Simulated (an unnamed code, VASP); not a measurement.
## Two plane-wave programs on In3O2

```xyz
5
Lattice="3.6049 2.0813 2.5257 -3.6049 2.0813 2.5257 0.0000 -4.1626 2.5257" Properties=species:S:1:pos:R:3 pbc="T T T"
In   -1.8025    1.0407    1.2629
In    0.0000   -2.0813    1.2629
In    1.8025    1.0407    1.2629
O     0.0000    0.0000    5.6145
O     0.0000    0.0000    1.9627
```

Change from the starting cell: species swapped into the Br2Cl3 type (R-3m, No. 166).

Alike in both runs: functional PBE; k mesh 12 × 12 × 12; occupations gaussian, width 0.1 eV; no spin polarisation.

The unnamed code relaxed the structure, and its values are those at the end. VASP's run is a single point on that final structure, the one shown.

|  | VASP | unnamed code |
| --- | --- | --- |
| version | VASP 6.6.1 | unnamed code |
| potentials or method | VASP PAW PBE potentials, release 64 (In_d, O) | scalar-relativistic, plane waves, PAW |
| plane-wave cutoff (eV) | 520 | 420 |
| valence electrons in the cell | 51 | 51 |

```tsv
	VASP	unnamed code	unnamed code less VASP
gap on the k mesh at the Fermi level (eV)	none	none	-
pressure (GPa)	0.1	0.0	-0.09
rms of the force components (eV/Å)	0.009	0.001	-0.0079
```

A gap of «none» marks a metal or a gap that the smearing closes.

Time and hardware:

|  | unnamed code | VASP |
| --- | --- | --- |
| wall time | 7.0 min | not given |
| run on | 1 thread | 1 core |
| processor | Intel Xeon at 2.5 GHz (Skylake/Cascade Lake) | Intel Xeon Platinum 8488C (Sapphire Rapids) |
| launch command | `dft run input.yaml --threads 1 --pin off --max-ram 2560MiB --backend cpu --events-out ev --progress --plain --runs-dir out` | `mpirun -np 1 vasp_std > vasp.out` |

Each run was timed once on a shared host, so it is rough. The unnamed code's time covers its whole relaxation, of 4 steps. The unnamed code was a development build. These times show the scale of the cost.
